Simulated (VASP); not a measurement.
Set up this calculation in VASP 6.6.1, as the native input.

```yaml
Task: single point
Functional: r2SCAN
Dispersion: D3(BJ)
Potentials_or_basis: VASP PAW PBE potentials, release 64 (Co_sv, Ti_sv)
Cutoff: 760 eV
k_mesh: 9 × 9 × 9
Occupations: fermi-dirac, width 0.025 eV
Spin: collinear spin, ferromagnetic start
Starting_moments: "[2.0, 1.0] μB"
Dipole_correction: no
Further_INCAR_settings: ALGO = Normal; EDIFF = 1e-06; NBANDS = 26
```

Crystal: TiCo.

```
Co Ti
1.0
     2.98611    0.00000    0.00000
     0.00000    2.98611    0.00000
     0.00000    0.00000    2.98611
Co Ti
1 1
Direct
  0.50000 0.50000 0.50000
  0.00000 0.00000 0.00000
```

One way to write it, as run:

POSCAR

```
TiCo
1.0
    2.9861109900      0.0000000000      0.0000000000
    0.0000000000      2.9861109900      0.0000000000
    0.0000000000      0.0000000000      2.9861109900
Co Ti
1 1
Direct
    0.5000000000      0.5000000000      0.5000000000
    0.0000000000      0.0000000000      0.0000000000
```

INCAR.step1

```
SYSTEM = TiCo
  PREC = Accurate
  ENCUT = 760
  ISMEAR = -1
  SIGMA = 0.025
  LREAL = .False.
  LASPH = .True.
  NELM = 200
  ISPIN = 2
  MAGMOM = 2 1
  LMAXMIX = 4
  NBANDS = 26
  GGA = PE
  ALGO = Normal
  EDIFF = 1E-5
  LWAVE = .True.
  LCHARG = .False.
  GGA_COMPAT = .False.
```

INCAR.step2

```
SYSTEM = TiCo
  PREC = Accurate
  ENCUT = 760
  EDIFF = 1E-6
  ISMEAR = -1
  SIGMA = 0.025
  LREAL = .False.
  LASPH = .True.
  NELM = 200
  ALGO = Normal
  ISIF = 2
  LWAVE = .False.
  LCHARG = .True.
  ISPIN = 2
  MAGMOM = 2 1
  LORBIT = 11
  LMAXMIX = 4
  METAGGA = R2SCAN
  LMIXTAU = .True.
  IVDW = 12
  VDW_S6 = 1.0
  VDW_S8 = 0.78981345
  VDW_A1 = 0.49484001
  VDW_A2 = 5.73083694
  LELF = .True.
  LVHAR = .True.
  NBANDS = 26
  ISTART = 1
  GGA_COMPAT = .False.
```

KPOINTS

```
regular mesh
0
Gamma
  9 9 9
  0 0 0
```

Potentials or basis: VASP PAW PBE potentials, release 64 (Co_sv, Ti_sv).

The run is started by

```console
$ cat potpaw_PBE.64/Co_sv/POTCAR potpaw_PBE.64/Ti_sv/POTCAR > POTCAR
$ cp INCAR.step1 INCAR
$ mpirun -np 1 vasp_std > vasp.out
$ cp INCAR.step2 INCAR
$ mpirun -np 1 vasp_std > vasp.out
```

It gave:

* Pressure: -2.2 GPa
* Net moment: 0.85 μB per cell
* Site moments: Co +1.40; Ti -0.32 μB
* Valence electrons inside the program's atomic spheres: Co 15.10; Ti 10.25
* Dispersion energy per atom: -0.253 eV

Caveat: the PAW data sets were made with another functional, which shifts forces and pressure a little.

Run time: 4.9 min on 1 thread of Intel(R) Xeon(R) Platinum 8259CL CPU @ 2.50GHz (Skylake/Cascade Lake), on a shared host, peak memory 0.24 GiB.
